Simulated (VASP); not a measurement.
**Al17GaN18 (a cell with a defect): single point with PBE**

System: Al17GaN18 (a cell with a defect).

```
Ga Al N
1.0
    -4.69531   -2.71084    5.01802
     4.69531   -2.71084    5.01802
     0.00000    5.42167    5.01802
Ga Al N
1 17 18
Direct
  0.61139 0.61139 0.27806
  0.61085 0.27694 0.61157
  0.27694 0.94490 0.27752
  0.94490 0.27694 0.27752
  0.27694 0.61085 0.61157
  0.61085 0.94490 0.94361
  0.27733 0.27733 0.94400
  0.94411 0.94411 0.61078
  0.94490 0.61085 0.94361
  0.88995 0.55513 0.55662
  0.88844 0.22182 0.88849
  0.55513 0.88995 0.55662
  0.22182 0.22182 0.55510
  0.55485 0.55485 0.88739
  0.88995 0.88995 0.22180
  0.55485 0.22073 0.22152
  0.22182 0.88844 0.88849
  0.22073 0.55485 0.22152
  0.74211 0.74211 0.40878
  0.73813 0.40444 0.73751
  0.40444 0.07084 0.40480
  0.07084 0.40444 0.40480
  0.40444 0.73813 0.73751
  0.73813 0.07084 0.07111
  0.40455 0.40455 0.07121
  0.07139 0.07139 0.73806
  0.07084 0.73813 0.07111
  0.68394 0.34217 0.35061
  0.68257 0.01640 0.68307
  0.34217 0.68394 0.35061
  0.01640 0.01640 0.34923
  0.34913 0.34913 0.68232
  0.68394 0.68394 0.00884
  0.34913 0.01565 0.01580
  0.01640 0.68257 0.68307
  0.01565 0.34913 0.01580
```

```yaml
Program: VASP 6.6.1
Task: single point
Functional: PBE
Potentials_or_basis: VASP PAW PBE potentials, release 64 (Ga_d, Al, N)
Cutoff: 520 eV
k_mesh: 2 × 2 × 2, shifted
Occupations: gaussian, width 0.02 eV
Spin: no spin polarisation
Dipole_correction: no
Further_INCAR_settings: LREAL = Auto; ALGO = Normal; EDIFF = 1e-07; NBANDS = 101
```

* Pressure: 0.9 GPa
* Largest force: 0.024 eV/Å
* Band gap on the k mesh: 5.09 eV

Forces in eV/Å, atoms in the order of the input:
```
Ga   0.000  0.000 -0.003
Al  -0.001  0.000  0.001
Al   0.001  0.001  0.001
Al  -0.001  0.001  0.001
Al   0.001  0.000  0.001
Al   0.000 -0.001  0.001
Al   0.000  0.000 -0.001
Al   0.000  0.000 -0.004
Al   0.000 -0.001  0.001
Al   0.003 -0.002 -0.002
Al   0.000  0.000 -0.001
Al  -0.003 -0.002 -0.002
Al   0.000 -0.001 -0.001
Al   0.000 -0.001  0.003
Al   0.000  0.004 -0.002
Al  -0.001  0.000  0.003
Al   0.000  0.000 -0.001
Al   0.001  0.000  0.003
N    0.000  0.000  0.024
N    0.000  0.002  0.000
N    0.002 -0.002  0.000
N   -0.002 -0.002  0.000
N    0.000  0.002  0.000
N    0.002 -0.001  0.000
N    0.000  0.000 -0.006
N    0.000  0.000  0.001
N   -0.002 -0.001  0.000
N   -0.014  0.008 -0.004
N    0.001  0.000 -0.001
N    0.014  0.008 -0.004
N    0.000 -0.001 -0.001
N    0.000  0.000  0.000
N    0.000 -0.016 -0.004
N    0.000  0.000  0.000
N   -0.001  0.000 -0.001
N    0.000  0.000  0.000
```

Stress tensor (GPa, compression positive):
```
0.73 0.00 0.00
0.00 0.73 0.00
0.00 0.00 1.13
```

Levels at points of the mesh, in eV from the valence-band top:
```csv
k point,band 74,band 75,band 76,band 77,band 78,band 79,band 80,band 81
"(0.25, 0.25, 0.25)",-0.34,-0.34,-0.07,-0.07,5.09,5.69,5.83,5.83
```

Wall time 2.2 min on 1 thread of AMD EPYC 9R45 96-Core Processor (Zen 5), with other jobs on the host, peak memory 0.4 GiB.
